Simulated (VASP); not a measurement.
# Ni: relaxation of cell and atoms with LDA

The system is Ni.

```
CELL_PARAMETERS angstrom
2.44802 0.00000 0.00000
-1.22401 2.12005 0.00000
0.00000 0.00000 4.07281
ATOMIC_POSITIONS crystal
Ni 0.33333 0.66667 0.25000
Ni 0.66667 0.33333 0.75000
```

This isn't the form of Ni at room conditions, which is fcc.

- Program: VASP 6.6.1
- Task: relaxation of cell and atoms
- Functional: LDA
- Potentials or basis: VASP PAW LDA potentials, release 64 (Ni)
- Cutoff: 600 eV
- k mesh: 7 × 7 × 4
- Occupations: fermi-dirac, width 0.2 eV
- Spin: collinear spin, ferromagnetic start
- Starting moments: [2.0, 2.0] μB
- Dipole correction: no
- Further INCAR settings: ALGO = Normal; EDIFF = 1e-07; IBRION = 2; EDIFFG = -0.01; NSW = 100; ISIF = 3

```
Relaxed volume                                        : 10.07 Å³/atom
Relaxed cell                                          : a = 2.420 Å, b = 2.420 Å, c = 3.974 Å, α = 90.00°, β = 90.00°, γ = 120.00°
Space group after relaxing (to 0.1 Å)                 : P6_3/mmc (No. 194)
Energy gained by relaxing                             : 17.3 meV/atom
Ionic steps                                           : 7
Pressure after relaxing                               : 0.1 GPa
Band gap on the k mesh                                : zero (filled and empty bands overlap)
Net moment                                            : 0.00 μB per cell
Valence electrons inside the program's atomic spheres : Ni 9.47
```

Step by step:
```csv
step,energy change (eV),largest force (eV/Å),pressure (GPa),volume (Å³)
1,0.0000,0.0000,-10.30,21.14
2,0.0105,0.0000,14.76,19.13
3,-0.0340,0.0000,0.00,20.16
4,-0.0340,0.0000,0.24,20.14
5,-0.0346,0.0000,0.14,20.15
6,-0.0347,0.0000,0.11,20.15
7,-0.0347,0.0000,0.11,20.15
```

Final structure:
```yaml
crystal:
  lattice:
    - [2.41964, 0.00000, 0.00000]
    - [-1.20982, 2.09547, 0.00000]
    - [0.00000, 0.00000, 3.97392]
  atoms:
    - { symbol: Ni, position: [0.33333, 0.66667, 0.25000] }
    - { symbol: Ni, position: [0.66667, 0.33333, 0.75000] }
```

Levels at points of the mesh, in eV from the Fermi level:
Spin up:
```csv
k point,band 8,band 9,band 10,band 11,band 12,band 13
"(0.00, 0.00, 0.00)",-1.36,-1.36,-0.42,-0.28,-0.28,6.42
"(0.00, 0.00, 0.50)",-2.19,-0.60,-0.60,-0.60,-0.60,15.22
```
Spin down:
| k point | band 6 | band 7 | band 8 | band 9 | band 10 | band 11 | band 12 | band 13 | band 14 | band 15 |
| --- | --- | --- | --- | --- | --- | --- | --- | --- | --- | --- |
| (0.00, 0.00, 0.00) | -1.83 | -1.83 | -1.36 | -1.36 | -0.42 | -0.27 | -0.27 | 6.42 | 23.40 | 25.88 |
| (0.00, 0.00, 0.50) | -2.19 | -2.19 | -2.19 | -0.60 | -0.60 | -0.60 | -0.60 | 15.22 | 15.22 | 24.13 |

It took 91 s on 1 thread of Intel Xeon 8481C, with other jobs on the host, peak memory 0.15 GiB.

Caveat: the k points lie up to 0.43 Å⁻¹ apart in the final cell, too coarse for converged energies and pressures of a metal; the moments typed at the start vanished in this run.
